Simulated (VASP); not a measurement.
Here is a VASP 6.6.1 calculation.

The input INCAR:

```
SYSTEM = BaOs
ALGO     = Normal         ! electronic algorithm
EDIFF    = 1E-6           ! SCF threshold, eV
ENCUT    = 600            ! plane-wave cutoff, eV
GGA      = PS             ! functional
GGA_COMPAT= .FALSE.      
ISIF     = 2              ! what is computed and relaxed
ISMEAR   = 0              ! smearing method
LASPH    = .TRUE.         ! aspherical terms in the spheres
LCHARG   = .FALSE.        ! write CHGCAR
LREAL    = .FALSE.        ! projectors in reciprocal space
LWAVE    = .FALSE.        ! write WAVECAR
NBANDS   = 16             ! bands
NELM     = 120            ! most SCF steps
PREC     = Accurate       ! precision mode
SIGMA    = 0.05           ! smearing width, eV
```

KPOINTS

```
k-points
0
G
  8 8 8
  0 0 0
```

Contents of POSCAR:

```
BaOs
1.0
    3.5814422643      0.0000000000      0.0000000000
    0.0000000000      3.5814422643      0.0000000000
    0.0000000000      0.0000000000      3.5814422643
Ba Os
1 1
Direct
    0.0000000000      0.0000000000      0.0000000000
    0.5000000000      0.5000000000      0.5000000000
```

Potentials or basis: VASP PAW PBE potentials, release 64 (Ba_sv, Os).

Run with:

```bash
$ cat potpaw_PBE.64/Ba_sv/POTCAR potpaw_PBE.64/Os/POTCAR > POTCAR
$ mpirun -np 1 vasp_std > vasp.out
```

Problem. What does it give for the pressure?

Solution. 6.1 GPa.

Problem. Predict the band gap on the k mesh.

Solution. Zero (bands 9 and 10 overlap by 1.31 eV).

Caveat: the cell stands under pressure; the PAW data sets were made with another functional, which shifts forces and pressure a little; spin-orbit coupling is left out, which moves the levels of the heavy elements.

Timing: the PBEsol single point behind this (2 atoms in its input) took 29 s on one MPI rank of Intel Xeon 8481C. The host was shared, so the time is rough.
